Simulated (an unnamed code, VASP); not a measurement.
# Two plane-wave programs on GaAs

```
CELL_PARAMETERS angstrom
0.00000 2.50942 2.50942
2.50942 0.00000 2.50942
2.50942 2.50942 0.00000
ATOMIC_POSITIONS crystal
Ga 0.00000 0.00000 0.00000
As 0.50000 0.50000 0.50000
```

Alike in both runs: task relaxation of cell and atoms; functional PBE; k mesh 14 × 14 × 14; occupations fermi-dirac, width 0.05 eV; no spin polarisation.

|  | VASP | unnamed code |
| --- | --- | --- |
| version | VASP 6.6.1 | unnamed code |
| potentials or method | VASP PAW PBE potentials, release 64 (Ga_d, As) | PAW with the unnamed code's default frozen-core files, scalar-relativistic |
| plane-wave cutoff (eV) | 600 | 420 |
| valence electrons in the cell | 18 | 28 |

```tsv
	VASP	unnamed code	unnamed code less VASP
relaxed volume (Å³/atom)	19.65	19.59	-0.055
relaxed cell length with the largest relative difference (Å)	3.816	3.812	-0.0036
```

VASP's potentials hold 18 valence electrons a cell and the unnamed code's 28, so a difference there can come from the potentials and not from the codes.

Noted on VASP's run: the volume moved by over 15 %.

Run times:

|  | VASP | unnamed code |
| --- | --- | --- |
| wall time | not given | 8.7 s |
| run on | 1 core | 1 thread |
| processor | Intel Xeon 6975P-C | AMD EPYC 9R45 (Zen 5) |
| launch command | `mpirun -np 1 vasp_std > vasp.out` | `dft run input.yaml --threads 1 --pin off --max-ram 3584MiB --backend cpu --events-out ev --progress --plain --runs-dir out` |

Each run was timed once on a host shared with other jobs, which can slow it. The unnamed code's time covers its whole relaxation, of 8 steps. The unnamed code was a development build.
